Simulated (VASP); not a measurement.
# Yb (Im-3m) in VASP: notebook, part 2 of 2

VASP 6.6.1. Earlier steps stand in the parts before.

## (3) Single point, PBE

Contents of INCAR:

```
  PREC = Accurate
  ENCUT = 520
  EDIFF = 1E-6
  ISMEAR = -1
  SIGMA = 0.05
  LREAL = False
  LASPH = True
  NELM = 60
  ALGO = Normal
  ISIF = 2
  LWAVE = False
  LCHARG = False
  GGA = PE
  NBANDS = 18
```

Contents of KPOINTS:

```
Automatic mesh
0
Gamma
  15 15 15
  0.5 0.5 0.5
```

Contents of POSCAR:

```
Yb
1.0
   -2.0659143288      2.0659143288      2.0659143288
    2.0659143288     -2.0659143288      2.0659143288
    2.0659143288      2.0659143288     -2.0659143288
Yb
1
Direct
    0.0000000000      0.0000000000      0.0000000000
```

Potentials or basis: VASP PAW PBE potentials, release 64 (Yb).

Command:

```bash
$ cat potpaw_PBE.64/Yb/POTCAR > POTCAR
$ mpirun -np 1 vasp_std > vasp.out
```

OUTCAR:

```text
PREC = Accurate
   ENCUT = 520
   EDIFF = 1E-6
   ISMEAR = -1
   LREAL = False
   LASPH = True
   NELM = 60
   ISIF = 2
   GGA = PE

 ion  position               nearest neighbor table
   1  0.000  0.000  0.000-

  LATTYP: Found a body centered cubic cell.
 ALAT       =     4.1318286576

  Lattice vectors:

 A1 = (  -2.0659143288,   2.0659143288,   2.0659143288)
 A2 = (   2.0659143288,  -2.0659143288,   2.0659143288)
 A3 = (   2.0659143288,   2.0659143288,  -2.0659143288)

Analysis of symmetry for initial positions (statically):
=====================================================================
 Subroutine PRICEL returns:
 Original cell was already a primitive cell.

 Routine SETGRP: Setting up the symmetry group for a
 body centered cubic supercell.

 Subroutine GETGRP returns: Found 48 space group operations
 (whereof 48 operations were pure point group operations)
 out of a pool of 48 trial point group operations.

The static configuration has the point symmetry O_h .

Analysis of symmetry for dynamics (positions and initial velocities):
=====================================================================
 Subroutine PRICEL returns:
 Original cell was already a primitive cell.

 Routine SETGRP: Setting up the symmetry group for a
 body centered cubic supercell.

 Subroutine GETGRP returns: Found 48 space group operations
 (whereof 48 operations were pure point group operations)
 out of a pool of 48 trial point group operations.

The dynamic configuration has the point symmetry O_h .

 Subroutine INISYM returns: Found 48 space group operations
 (whereof 48 operations are pure point group operations),
[... 101 lines left out ...]
   ISYM   =      2    0-nonsym 1-usesym 2-fastsym
   POTIM  = 0.5000    time-step for ionic-motion
   TEBEG  =    0.0;   TEEND  =   0.0 temperature during run
   PSTRESS=    0.0 pullay stress
   NELECT =      24.0000    total number of electrons
   NUPDOWN=      -1.0000    fix difference up-down
   EMIN   =  10.00;   EMAX   =-10.00  energy-range for DOS
   EFERMI =   0.00;   METHOD = LEGACY
   ISMEAR =    -1;   SIGMA  =   0.05  broadening in eV -4-tet -1-fermi 0-gaus
   EFERMI_NEDOS =   21; number of points for ismear=-14 and -15
   IALGO  =     38    algorithm
   IMIX   =      4    mixing-type and parameters
     AMIX     =   0.40;   BMIX     =  1.00
     AMIX_MAG =   1.60;   BMIX_MAG =  1.00
  volume/ion in A,a.u.               =      35.27       238.01
  Fermi-wavevector in a.u.,A,eV,Ry     =   1.439946  2.721104 28.210934  2.073445
  Thomas-Fermi vector in A             =   2.558745
   LORBIT       =      0    0 simple, 1 ext, 2 COOP (PROOUT), +10 PAW based schemes
   GGA     = PE    functional components
   LHFCALC =     F    Hartree Fock is set to
   AEXX    =    0.0000 exact exchange contribution
   IVDW    =     0    specifies the selected vdW correction
   LEPSILON=     F    determine dielectric tensor
   LRPA    =     F    only Hartree local field effects (RPA)
 non-spin polarized calculation
  energy-cutoff  :      520.00
  volume of cell :       35.27
 maximum number of plane-waves:       976
   NGX = 13   NGY = 13   NGZ = 13

 number of electron      23.9999989 magnetization

 Free energy of the ion-electron system (eV)
  ---------------------------------------------------
  ext. energy  EPLUGINS =         0.00000000
  ---------------------------------------------------
  free energy    TOTEN  =        -3.58219458 eV

  energy without entropy =       -3.56887691  energy(sigma->0) =       -3.57553574

 E-fermi :   1.6068     XC(G=0):  -9.5243

 val. band max:        1.6029078998   @ k =  -0.4333  -0.4333   0.2333
 cond. band min:       1.6093056753   @ k =  -0.3667  -0.4333   0.1667
 fundamental gap:      0.0063977755
 Fermi energy:         1.6067528354

 k-point     1 :       0.0333    0.0333    0.0333
  band No.  band energies     occupation
      1     -50.0873      2.00000
      2     -22.2846      2.00000
      3     -22.2605      2.00000
      4     -22.2605      2.00000
      5      -3.3888      2.00000
      6       1.1819      1.99959
[... 481 lines left out ...]
      5       0.9051      2.00000
      6       1.2002      1.99941
[... 10 lines left out ...]
     17       7.6244      0.00000
     18       9.9588      0.00000

 [... further k-points ...]

------------------------ aborting loop because EDIFF is reached ----------------------------------------

  FORCE on cell =-STRESS in cart. coord.  units (eV):
  Direction    XX          YY          ZZ          XY          YZ          ZX
  --------------------------------------------------------------------------------------
  -------------------------------------------------------------------------------------
  Total       -0.0550874     -0.0550874     -0.0550874      0.0000000     -0.0000000      0.0000000
  in kB       -2.5024521     -2.5024521     -2.5024521      0.0000000     -0.0000000      0.0000000
  external PRESSURE =      -2.5024521 kB  Pullay stress =       0.0000000 kB

 VOLUME and BASIS-vectors are now :
 -----------------------------------------------------------------------------
  energy-cutoff  :      520.00
  volume of cell :       35.27
      direct lattice vectors                 reciprocal lattice vectors
    -2.065914329  2.065914329  2.065914329     0.000000000  0.242023589  0.242023589
     2.065914329 -2.065914329  2.065914329     0.242023589  0.000000000  0.242023589
     2.065914329  2.065914329 -2.065914329     0.242023589  0.242023589  0.000000000

 POSITION                                       TOTAL-FORCE (eV/Angst)
 -----------------------------------------------------------------------------------
      0.00000      0.00000      0.00000         0.000000     -0.000000      0.000000
 -----------------------------------------------------------------------------------
    total drift:                               -0.000000     -0.000000     -0.000000

  FREE ENERGIE OF THE ION-ELECTRON SYSTEM (eV)
  ---------------------------------------------------
  free  energy   TOTEN  =        -3.5821945765 eV

  energy  without entropy=       -3.5688769127  energy(sigma->0) =       -3.57553574
```

stdout:

```text
POSCAR found type information on POSCAR Yb
 POSCAR found :  1 types and       1 ions
 scaLAPACK will be used
 LDA part: xc-table for (Slater+PW92), standard interpolation
 POSCAR, INCAR and KPOINTS ok, starting setup
 FFT: planning ... GRIDC
 FFT: planning ... GRID_SOFT
 FFT: planning ... GRID
 WAVECAR not read
 entering main loop
```

It took 3.1 min on 1 thread of Intel Xeon Platinum 8488C (Sapphire Rapids), shared host; peak memory 0.22 GiB.

Results:

- Free energy: -3.5822 eV
- Pressure: -0.3 GPa
- Band gap on the k mesh: zero (bands 12 and 13 overlap by 0.55 eV)

Caveat: spin-orbit coupling is left out, which moves the levels of the heavy elements.

## (4) Single point, PBE (35.96 Å³/atom)

This run uses another cell than the first one, of 35.96 Å³/atom.

Contents of INCAR:

```
PREC = Accurate ; ENCUT = 520
EDIFF = 1E-6 ; ISMEAR = -1
SIGMA = 0.05 ; LREAL = F
LASPH = T ; NELM = 100
ALGO = Normal ; ISIF = 2
LWAVE = F ; LCHARG = F
GGA = PE ; NBANDS = 18
```

Contents of KPOINTS:

```
regular mesh
0
Gamma
  15 15 15
```

Contents of POSCAR:

```
Yb
1.0
   -2.0793297328      2.0793297328      2.0793297328
    2.0793297328     -2.0793297328      2.0793297328
    2.0793297328      2.0793297328     -2.0793297328
Yb
1
Direct
    0.0000000000      0.0000000000      0.0000000000
```

Command:

```bash
$ cat potpaw_PBE.64/Yb/POTCAR > POTCAR
$ mpirun -np 1 vasp_std > vasp.out
```

It took 2.7 min on 1 thread of Intel Xeon Platinum 8488C (Sapphire Rapids), shared host; peak memory 0.23 GiB.

It converged, with:

- Free energy: -3.5786 eV
- Pressure: -0.4 GPa
- Band gap on the k mesh: zero (bands 12 and 13 overlap by 0.64 eV)

Levels at points of the mesh, in eV from the Fermi level:
| k point | band 8 | band 9 | band 10 | band 11 | band 12 | band 13 | band 14 | band 15 | band 16 | band 17 |
| --- | --- | --- | --- | --- | --- | --- | --- | --- | --- | --- |
| (0.00, 0.00, 0.00) | -0.43 | -0.30 | -0.30 | -0.30 | -0.27 | 2.92 | 2.92 | 2.92 | 4.82 | 4.82 |

Caveat: spin-orbit coupling is left out, which moves the levels of the heavy elements. Spin polarisation is off, so any magnetic state and its effect on volume and gap are missing.

## (5) Overview

```csv
cell,k mesh,gap on the mesh (eV),pressure (GPa)
"a = 3.578 Å, angles 109.5°, 1 atom",15 × 15 × 15,none,-0.1
"a = 3.578 Å, angles 109.5°, 1 atom","15 × 15 × 15, shifted",none,-0.3
"a = 3.602 Å, angles 109.5°, 1 atom",15 × 15 × 15,none,-0.4
```

Alike in all rows: task single point; level PBE; potentials or basis VASP PAW PBE potentials, release 64 (Yb); no spin polarisation; cutoff (eV) 520; smearing fermi-dirac 0.05 eV.

Caveats: spin-orbit coupling is left out, which moves the levels of the heavy elements.

Total energies depend on the potentials used, so only differences within one code and one set of settings carry meaning.

The gap in the log of VASP goes by the Fermi energy; the results here count the filled bands.